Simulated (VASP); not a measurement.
# O (C2/m) in VASP: single point with PBE+D3(BJ)

Aim: the single point of O with PBE+D3(BJ).

All numbers are computed with VASP 6.6.1; they aren't measurements. Logs are shortened: lines on timing, memory, paths and dates and some standing lists are left out, and cuts for length are marked.

### 1 The cell of the first run

Symmetry: C2/m, No. 12, monoclinic system. The conventional cell has a = 6.120 Å, b = 3.577 Å, c = 4.541 Å, α = 90.00°, β = 124.00°, γ = 90.00°. Within 1.6 Å of O (site symmetry m) lie 1 O at 1.22 Å.

### 2 Single point, PBE+D3(BJ), collinear spin, ferromagnetic start

Input file INCAR:

```
SYSTEM = O
ALGO = Normal
EDIFF = 1E-6
ENCUT = 520
GGA = PE
ISIF = 2
ISMEAR = 0
ISPIN = 2
IVDW = 12
LASPH = .True.
LCHARG = .False.
LORBIT = 11
LREAL = .False.
LWAVE = .False.
MAGMOM = 0.62 0.62
NBANDS = 17
NELM = 150
PREC = Accurate
SIGMA = 0.02
```

Input file KPOINTS:

```
k-points
0
Gamma
  10 10 8
  0 0 0
```

Input file POSCAR:

```
O
1.0
    3.0600720827     -1.7887346169      0.0122753686
    3.0600720827      1.7887346169      0.0122753686
   -2.5540226286      0.0000000000      3.7541639776
O
2
Direct
    0.0204886948      0.0204886948      0.1475889247
    0.9795113052      0.9795113052      0.8524110753
```

Potentials or basis: VASP PAW PBE potentials, release 64 (O).

Run with:

```
$ cat potpaw_PBE.64/O/POTCAR > POTCAR
$ mpirun -np 1 vasp_std > vasp.out
```

OUTCAR:

```text
SYSTEM = O
   EDIFF = 1E-6
   ENCUT = 520
   GGA = PE
   ISIF = 2
   ISMEAR = 0
   ISPIN = 2
   IVDW = 12
   LASPH = .True.
   LORBIT = 11
   LREAL = .False.
   NELM = 150
   PREC = Accurate
 IVDW          = 12

 ion  position               nearest neighbor table
   1  0.020  0.020  0.148-   2 1.22
   2  0.980  0.980  0.852-   1 1.22

  LATTYP: Found a base centered monoclinic cell.
 ALAT       =     6.1201934074
 B/A-ratio  =     0.5845353236
 C/A-ratio  =     0.7418998077
 COS(beta)  =    -0.5591681954

  Lattice vectors:

 A1 = (   3.0600720827,  -1.7887346169,   0.0122753686)
 A2 = (   3.0600720827,   1.7887346169,   0.0122753686)
 A3 = (  -2.5540226286,   0.0000000000,   3.7541639776)

Analysis of symmetry for initial positions (statically):
=====================================================================
 Subroutine PRICEL returns:
 Original cell was already a primitive cell.

 Routine SETGRP: Setting up the symmetry group for a
 base centered monoclinic supercell.

 Subroutine GETGRP returns: Found  4 space group operations
 (whereof  4 operations were pure point group operations)
 out of a pool of  4 trial point group operations.

The static configuration has the point symmetry C_2h.

Analysis of symmetry for dynamics (positions and initial velocities):
=====================================================================
 Subroutine PRICEL returns:
 Original cell was already a primitive cell.

 Routine SETGRP: Setting up the symmetry group for a
 base centered monoclinic supercell.

 Subroutine GETGRP returns: Found  4 space group operations
 (whereof  4 operations were pure point group operations)
 out of a pool of  4 trial point group operations.

The dynamic configuration has the point symmetry C_2h.

Analysis of structural, dynamic, and magnetic symmetry:
=====================================================================
 Subroutine PRICEL returns:
 Original cell was already a primitive cell.

 Routine SETGRP: Setting up the symmetry group for a
 base centered monoclinic supercell.

 Subroutine GETGRP returns: Found  4 space group operations
 (whereof  4 operations were pure point group operations)
 out of a pool of  4 trial point group operations.

The overall configuration has the point symmetry C_2h.

 Subroutine INISYM returns: Found  4 space group operations
 (whereof  4 operations are pure point group operations),
 and found     1 'primitive' translations

[... 116 lines left out ...]
  Fermi-wavevector in a.u.,A,eV,Ry     =   1.085093  2.050529 16.019875  1.177428
  Thomas-Fermi vector in A             =   2.221199
   LORBIT       =     11    0 simple, 1 ext, 2 COOP (PROOUT), +10 PAW based schemes
   GGA     = PE    functional components
   LHFCALC =     F    Hartree Fock is set to
   AEXX    =    0.0000 exact exchange contribution
   IVDW    =    12    specifies the selected vdW correction
   LEPSILON=     F    determine dielectric tensor
   LRPA    =     F    only Hartree local field effects (RPA)
 spin polarized calculation
 Gauss-broadening in eV      SIGMA  =   0.02
  energy-cutoff  :      520.00
  volume of cell :       41.21
 maximum number of plane-waves:      1135
 NGX is ok and might be reduce to    28

 number of electron      11.9999997 magnetization       2.0001151

 Free energy of the ion-electron system (eV)
  ---------------------------------------------------
  ext. energy  EPLUGINS =         0.00000000
  ---------------------------------------------------
  free energy    TOTEN  =        -9.88935623 eV

  energy without entropy =       -9.88935623  energy(sigma->0) =       -9.88935623

 E-fermi :  -2.9418     XC(G=0):  -6.6679

 val. band max:       -3.1373531200   @ k =   0.5000   0.5000   0.0000
 cond. band min:      -1.5355456061   @ k =   0.5000   0.0000   0.5000
 fundamental gap:      1.6018075139
 Fermi energy:        -2.9417926880

 spin component 1

 k-point     1 :       0.0000    0.0000    0.0000
  band No.  band energies     occupation
      1     -29.4094      1.00000
      2     -16.9606      1.00000
      3     -10.3681      1.00000
      4      -9.6879      1.00000
      5      -9.6646      1.00000
      6      -3.4968      1.00000
[... 459 lines left out ...]
      6      -3.3350      1.00000
[... 9 lines left out ...]
     16      19.8613      0.00000
     17      20.5638      0.00000

 [... further k-points ...]

 spin component 2

 k-point     1 :       0.0000    0.0000    0.0000
  band No.  band energies     occupation
      1     -28.2075      1.00000
      2     -15.1438      1.00000
      3      -9.5200      1.00000
      4      -7.7555      1.00000
      5      -7.7334      1.00000
      6      -1.2025      0.00000
[... 459 lines left out ...]
      6      -1.0116      0.00000
[... 9 lines left out ...]
     16      20.2543      0.00000
     17      20.9475      0.00000

 [... further k-points ...]

------------------------ aborting loop because EDIFF is reached ----------------------------------------

 Edisp (eV)   -0.07332

 E8    (eV) :    -0.0170

  FORCE on cell =-STRESS in cart. coord.  units (eV):
  Direction    XX          YY          ZZ          XY          YZ          ZX
  --------------------------------------------------------------------------------------
  -------------------------------------------------------------------------------------
  Total       0.18211    -0.05434     1.08671     0.00000     0.00000    -0.51953
  in kB       7.08012    -2.11262    42.24936     0.00000     0.00000   -20.19846
  external pressure =       15.74 kB  Pullay stress =        0.00 kB

 VOLUME and BASIS-vectors are now :
 -----------------------------------------------------------------------------
  energy-cutoff  :      520.00
  volume of cell :       41.21
      direct lattice vectors                 reciprocal lattice vectors
     3.060072083 -1.788734617  0.012275369     0.162950142 -0.279527212  0.110857797
     3.060072083  1.788734617  0.012275369     0.162950142  0.279527212  0.110857797
    -2.554022629  0.000000000  3.754163978    -0.001065629  0.000000000  0.265645924

 POSITION                                       TOTAL-FORCE (eV/Angst)
 -----------------------------------------------------------------------------------
     -0.25155      0.00000      0.55458        -0.478569      0.000000      1.049921
      3.81767      0.00000      3.22414         0.478569      0.000000     -1.049921
 -----------------------------------------------------------------------------------
    total drift:                                0.000000      0.000000     -0.000000

  FREE ENERGIE OF THE ION-ELECTRON SYSTEM (eV)
  ---------------------------------------------------
  free  energy   TOTEN  =        -9.9626762145 eV

  energy  without entropy=       -9.9626762145  energy(sigma->0) =       -9.96267621

 total charge

# of ion       s       p       d       tot
------------------------------------------
    1        1.612   3.299   0.000   4.911
    2        1.612   3.299   0.000   4.911
--------------------------------------------------
tot          3.224   6.598   0.000   9.822

 magnetization (x)

# of ion       s       p       d       tot
------------------------------------------
    1        0.010   0.799   0.000   0.809
    2        0.010   0.799   0.000   0.809
--------------------------------------------------
tot          0.021   1.597   0.000   1.618
```

It took 4.8 min on 1 thread of Intel Xeon Platinum 8488C (Sapphire Rapids), shared host; peak memory 0.34 GiB.

Results:

* Free energy: -9.9627 eV
* Pressure: 1.6 GPa
* Largest force: 1.154 eV/Å
* Band gap on the k mesh: 1.60 eV (least direct gap 1.78 eV)
* Net moment: 2.00 μB per cell
* Site moments: O +0.81 μB
* Valence electrons inside the program's atomic spheres: O 4.91
* Dispersion energy per atom: -0.037 eV

Forces on the atoms (eV/Å):
```
O   -0.479  0.000  1.050
O    0.479  0.000 -1.050
```

Caveat: the standard files for N, O and F lose accuracy on very short bonds; forces of over 1 eV/Å act on the atoms, so gaps and moduli don't describe the material at rest. A k mesh can miss the band edges.
